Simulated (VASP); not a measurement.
# CdS (R-3m) in VASP: single point with PBE

Aim: the single point of CdS with PBE.

Program: VASP 6.6.1. These are calculated values, not measurements. Logs are shortened: lines on timing, memory, paths and dates and some standing lists are left out, and cuts for length are marked.

**1. The cell of the first run**

It takes space group R-3m (No. 166, trigonal). Conventional cell: a = 3.786 Å, b = 3.786 Å, c = 9.595 Å, α = 90.00°, β = 90.00°, γ = 120.00°. Within 3.6 Å of Cd (site symmetry -3m) lie 6 S at 2.71 Å. S (site symmetry -3m) has 6 Cd at 2.71 Å within 3.6 Å.

**2. Single point, PBE (epitaxial 111 strain -1.8%)**

INCAR

```
SYSTEM = CdS
PREC = Accurate
ENCUT = 500
EDIFF = 1E-6
ISMEAR = -1
SIGMA = 0.02
LREAL = .False.
LASPH = .True.
NELM = 120
ALGO = Normal
ISIF = 2
LWAVE = .False.
LCHARG = .False.
GGA = PE
NBANDS = 16
GGA_COMPAT = .False.
```

KPOINTS

```
Automatic mesh
0
Gamma
  8 8 8
  0 0 0
```

POSCAR

```
CdS
1.0
    0.0616741567      2.7390960455      2.7390960455
    2.7390960455      0.0616741567      2.7390960455
    2.7390960455      2.7390960455      0.0616741567
Cd S
1 1
Direct
    0.0000000000      0.0000000000      0.0000000000
    0.5000000000      0.5000000000      0.5000000000
```

Potentials or basis: VASP PAW PBE potentials, release 64 (Cd, S).

Command:

```bash
$ cat potpaw_PBE.64/Cd/POTCAR potpaw_PBE.64/S/POTCAR > POTCAR
$ mpirun -np 1 vasp_std > vasp.out
```

OUTCAR:

```text
SYSTEM = CdS
   PREC = Accurate
   ENCUT = 500
   EDIFF = 1E-6
   ISMEAR = -1
   LREAL = .False.
   LASPH = .True.
   NELM = 120
   ISIF = 2
   GGA = PE

 ion  position               nearest neighbor table
   1  0.000  0.000  0.000-   2 2.71   2 2.71   2 2.71   2 2.71   2 2.71   2 2.71
   2  0.500  0.500  0.500-   1 2.71   1 2.71   1 2.71   1 2.71   1 2.71   1 2.71

  LATTYP: Found a trigonal (rhomboedric) cell.
 ALAT       =     3.8741577142
 COS(alpha) =     0.5223838252

  Lattice vectors:

 A1 = (   0.0616741567,   2.7390960455,   2.7390960455)
 A2 = (   2.7390960455,   0.0616741567,   2.7390960455)
 A3 = (   2.7390960455,   2.7390960455,   0.0616741567)

Analysis of symmetry for initial positions (statically):
=====================================================================
 Subroutine PRICEL returns:
 Original cell was already a primitive cell.

 Routine SETGRP: Setting up the symmetry group for a
 trigonal (rhombohedral) supercell.

 Subroutine GETGRP returns: Found 12 space group operations
 (whereof 12 operations were pure point group operations)
 out of a pool of 12 trial point group operations.

The static configuration has the point symmetry D_3d.

Analysis of symmetry for dynamics (positions and initial velocities):
=====================================================================
 Subroutine PRICEL returns:
 Original cell was already a primitive cell.

 Routine SETGRP: Setting up the symmetry group for a
 trigonal (rhombohedral) supercell.

 Subroutine GETGRP returns: Found 12 space group operations
 (whereof 12 operations were pure point group operations)
 out of a pool of 12 trial point group operations.

The dynamic configuration has the point symmetry D_3d.

 Subroutine INISYM returns: Found 12 space group operations
 (whereof 12 operations are pure point group operations),
 and found     1 'primitive' translations

----------------------------------------------------------------------------------------

                                     Primitive cell

  volume of cell :      39.7130

  direct lattice vectors                    reciprocal lattice vectors
     0.061674157  2.739096046  2.739096046    -0.188825824  0.184667799  0.184667799
     2.739096046  0.061674157  2.739096046     0.184667799 -0.188825824  0.184667799
     2.739096046  2.739096046  0.061674157     0.184667799  0.184667799 -0.188825824

  length of vectors
     3.874157714  3.874157714  3.874157714     0.322272530  0.322272530  0.322272530

  position of ions in fractional coordinates (direct lattice)
     0.000000000  0.000000000  0.000000000
     0.500000000  0.500000000  0.500000000

  ion indices of the primitive-cell ions
   primitive index   ion index
                 1           1
                 2           2

----------------------------------------------------------------------------------------

 KPOINTS: Automatic mesh

Automatic generation of k-mesh.
 Grid dimensions read from file:
 generate k-points for:    8    8    8

 Generating k-lattice:

  Cartesian coordinates                     Fractional coordinates (reciprocal lattice)
    -0.023603228  0.023083475  0.023083475     0.125000000  0.000000000  0.000000000
     0.023083475 -0.023603228  0.023083475     0.000000000  0.125000000  0.000000000
     0.023083475  0.023083475 -0.023603228     0.000000000  0.000000000  0.125000000

  Length of vectors
     0.040284066  0.040284066  0.040284066

  Shift w.r.t. Gamma in fractional coordinates (k-lattice)
     0.000000000  0.000000000  0.000000000

 Subroutine IBZKPT returns following result:
 ===========================================

 Found     65 irreducible k-points:

 Following reciprocal coordinates:
            Coordinates               Weight
  0.000000  0.000000  0.000000      1.000000
  0.125000  0.000000  0.000000      6.000000
  0.250000  0.000000  0.000000      6.000000
  0.375000  0.000000  0.000000      6.000000
  0.500000  0.000000  0.000000      3.000000
  0.125000  0.125000 -0.000000      6.000000
[... 16 lines left out ...]
  0.250000  0.125000  0.125000      6.000000
  0.375000  0.125000  0.125000      6.000000
 [... further k-points ...]
   k-points           NKPTS =     65   k-points in BZ     NKDIM =     65   number of bands    NBANDS=     16
   number of dos      NEDOS =    301   number of ions     NIONS =      2
   total plane-waves  NPLWV =  21952
   dimension x,y,z NGX =    28 NGY =   28 NGZ =   28
   dimension x,y,z NGXF=    56 NGYF=   56 NGZF=   56
   ions per type =               1   1
   NGX,Y,Z   is equivalent  to a cutoff of  12.02, 12.02, 12.02 a.u.
   NGXF,Y,Z  is equivalent  to a cutoff of  24.03, 24.03, 24.03 a.u.
 SYSTEM =  CdS
   PREC   = accura    normal or accurate (medium, high low for compatibility)
   ISTART =      0    job   : 0-new  1-cont  2-samecut
   ICHARG =      2    charge: 1-file 2-atom 10-const
   ISPIN  =      1    spin polarized calculation?
   LNONCOLLINEAR =      F non collinear calculations
   LSORBIT =      F    spin-orbit coupling
   LASPH  =      T    aspherical Exc in radial PAW
   ENCUT  =  500.0 eV  36.75 Ry    6.06 a.u.   7.06  7.06  7.06*2*pi/ulx,y,z
   NELM   =    120;   NELMIN=  2; NELMDL= -5     # of ELM steps
   EDIFF  = 0.1E-05   stopping-criterion for ELM
   LREAL  =      F    real-space projection
   EDIFFG = 0.1E-04   stopping-criterion for IOM
   NSW    =      0    number of steps for IOM
   IBRION =     -1    ionic relax: 0-MD 1-quasi-New 2-CG
   NFREE  =      0    steps in history (QN), initial steepest desc. (CG)
   ISIF   =      2    stress and relaxation
   ISYM   =      2    0-nonsym 1-usesym 2-fastsym
   POTIM  = 0.5000    time-step for ionic-motion
   TEBEG  =    0.0;   TEEND  =   0.0 temperature during run
   PSTRESS=    0.0 pullay stress
   NELECT =      18.0000    total number of electrons
   NUPDOWN=      -1.0000    fix difference up-down
   EMIN   =  10.00;   EMAX   =-10.00  energy-range for DOS
   EFERMI =   0.00;   METHOD = LEGACY
   ISMEAR =    -1;   SIGMA  =   0.02  broadening in eV -4-tet -1-fermi 0-gaus
   EFERMI_NEDOS =   21; number of points for ismear=-14 and -15
   IALGO  =     38    algorithm
   IMIX   =      4    mixing-type and parameters
     AMIX     =   0.40;   BMIX     =  1.00
     AMIX_MAG =   1.60;   BMIX_MAG =  1.00
  volume/ion in A,a.u.               =      19.86       134.00
  Fermi-wavevector in a.u.,A,eV,Ry     =   1.257539  2.376404 21.516303  1.581404
  Thomas-Fermi vector in A             =   2.391193
   LORBIT       =      0    0 simple, 1 ext, 2 COOP (PROOUT), +10 PAW based schemes
   GGA     = PE    functional components
   LHFCALC =     F    Hartree Fock is set to
   AEXX    =    0.0000 exact exchange contribution
   IVDW    =     0    specifies the selected vdW correction
   LEPSILON=     F    determine dielectric tensor
   LRPA    =     F    only Hartree local field effects (RPA)
 non-spin polarized calculation
  energy-cutoff  :      500.00
  volume of cell :       39.71
 maximum number of plane-waves:      1018
   NGX = 15   NGY = 15   NGZ = 15

 number of electron      18.0000004 magnetization

 Free energy of the ion-electron system (eV)
  ---------------------------------------------------
  ext. energy  EPLUGINS =         0.00000000
  ---------------------------------------------------
  free energy    TOTEN  =        -5.84627135 eV

  energy without entropy =       -5.84623115  energy(sigma->0) =       -5.84625125

 E-fermi :   3.3765     XC(G=0): -10.5516

 val. band max:        3.2923865418   @ k =   0.5000   0.5000   0.5000
 cond. band min:       3.4600207790   @ k =   0.5000   0.5000  -0.0000
 fundamental gap:      0.1676342372
 Fermi energy:         3.3764599351

 k-point     1 :       0.0000    0.0000    0.0000
  band No.  band energies     occupation
      1      -9.8008      2.00000
      2      -4.4872      2.00000
      3      -4.4853      2.00000
      4      -4.4853      2.00000
      5      -4.4515      2.00000
      6      -4.4515      2.00000
[... 8 lines left out ...]
     15      14.9169      0.00000
     16      14.9169      0.00000

 k-point     2 :       0.1250    0.0000    0.0000
  band No.  band energies     occupation
      1      -9.6567      2.00000
      2      -4.5374      2.00000
      3      -4.5116      2.00000
      4      -4.4852      2.00000
      5      -4.4440      2.00000
      6      -4.4409      2.00000
[... 8 lines left out ...]
     15      13.6598      0.00000
     16      14.4172      0.00000

 k-point     3 :       0.2500    0.0000    0.0000
  band No.  band energies     occupation
      1      -9.2681      2.00000
      2      -4.6689      2.00000
      3      -4.6270      2.00000
      4      -4.5505      2.00000
      5      -4.3674      2.00000
      6      -4.3581      2.00000
[... 8 lines left out ...]
     15      14.1689      0.00000
     16      14.2972      0.00000

 k-point     4 :       0.3750    0.0000    0.0000
  band No.  band energies     occupation
      1      -8.7957      2.00000
      2      -4.7947      2.00000
      3      -4.7388      2.00000
      4      -4.6841      2.00000
      5      -4.2867      2.00000
      6      -4.2715      2.00000
[... 8 lines left out ...]
     15      15.1720      0.00000
     16      15.6424      0.00000
[... 324 lines left out ...]
 k-point    22 :       0.1250    0.1250    0.1250
  band No.  band energies     occupation
      1      -9.6665      2.00000
      2      -4.5302      2.00000
      3      -4.5302      2.00000
      4      -4.5031      2.00000
      5      -4.4255      2.00000
      6      -4.4255      2.00000
[... 8 lines left out ...]
     15      13.7159      0.00000
     16      14.6867      0.00000

 k-point    23 :       0.2500    0.1250    0.1250
  band No.  band energies     occupation
      1      -9.4533      2.00000
      2      -4.6074      2.00000
      3      -4.5834      2.00000
      4      -4.5098      2.00000
      5      -4.4170      2.00000
      6      -4.3625      2.00000
[... 8 lines left out ...]
     15      14.7054      0.00000
     16      15.6974      0.00000

 k-point    24 :       0.3750    0.1250    0.1250
  band No.  band energies     occupation
      1      -9.0572      2.00000
      2      -4.7016      2.00000
      3      -4.6995      2.00000
      4      -4.5383      2.00000
      5      -4.3495      2.00000
      6      -4.2863      2.00000
[... 8 lines left out ...]
     15      15.4013      0.00000
     16      15.7572      0.00000

 [... further k-points ...]

------------------------ aborting loop because EDIFF is reached ----------------------------------------

  FORCE on cell =-STRESS in cart. coord.  units (eV):
  Direction    XX          YY          ZZ          XY          YZ          ZX
  --------------------------------------------------------------------------------------
  -------------------------------------------------------------------------------------
  Total        0.9694488      0.9694488      0.9694488     -0.1942223     -0.1942223     -0.1942223
  in kB       39.1113260     39.1113260     39.1113260     -7.8356831     -7.8356831     -7.8356831
  external PRESSURE =      39.1113260 kB  Pullay stress =       0.0000000 kB

 VOLUME and BASIS-vectors are now :
 -----------------------------------------------------------------------------
  energy-cutoff  :      500.00
  volume of cell :       39.71
      direct lattice vectors                 reciprocal lattice vectors
     0.061674157  2.739096046  2.739096046    -0.188825824  0.184667799  0.184667799
     2.739096046  0.061674157  2.739096046     0.184667799 -0.188825824  0.184667799
     2.739096046  2.739096046  0.061674157     0.184667799  0.184667799 -0.188825824

 POSITION                                       TOTAL-FORCE (eV/Angst)
 -----------------------------------------------------------------------------------
      0.00000      0.00000      0.00000        -0.000000     -0.000000     -0.000000
      2.76993      2.76993      2.76993         0.000000      0.000000      0.000000
 -----------------------------------------------------------------------------------
    total drift:                                0.000000      0.000000      0.000000

  FREE ENERGIE OF THE ION-ELECTRON SYSTEM (eV)
  ---------------------------------------------------
  free  energy   TOTEN  =        -5.8462713467 eV

  energy  without entropy=       -5.8462311458  energy(sigma->0) =       -5.84625125
```

It took 32 s on 1 thread of AMD EPYC 7R13 (Zen 3), shared host; peak memory 0.15 GiB.

What came out:

```
Free energy            : -5.8463 eV
Pressure               : 3.9 GPa
Band gap on the k mesh : 0.17 eV (least direct gap 1.75 eV)
```

Stress tensor (GPa, compression positive):
```
 3.91 -0.78 -0.78
-0.78  3.91 -0.78
-0.78 -0.78  3.91
```

Levels at points of the mesh, in eV from the valence-band top:
```tsv
k point	band 5	band 6	band 7	band 8	band 9	band 10	band 11	band 12	band 13	band 14
(0.00, 0.00, 0.00)	-7.74	-7.74	-1.07	-0.79	-0.79	0.96	8.85	9.32	9.32	11.11
(0.50, 0.00, 0.00)	-7.55	-7.53	-5.02	-0.14	-0.07	3.33	5.62	5.86	6.98	12.33
(0.50, 0.50, 0.00)	-7.47	-6.73	-4.52	-2.46	-2.21	0.17	5.93	9.91	11.46	11.46
(0.50, 0.50, 0.50)	-7.55	-7.55	-5.22	0.00	0.00	3.63	6.07	6.07	7.02	12.41
```

Caveat: the cell differs from its parent crystal (epitaxial 111 strain -1.8%); the cell stands under pressure; the structure was generated, so it needn't be the stable form of CdS; semilocal functionals underestimate gaps, and a narrow one can read as zero.
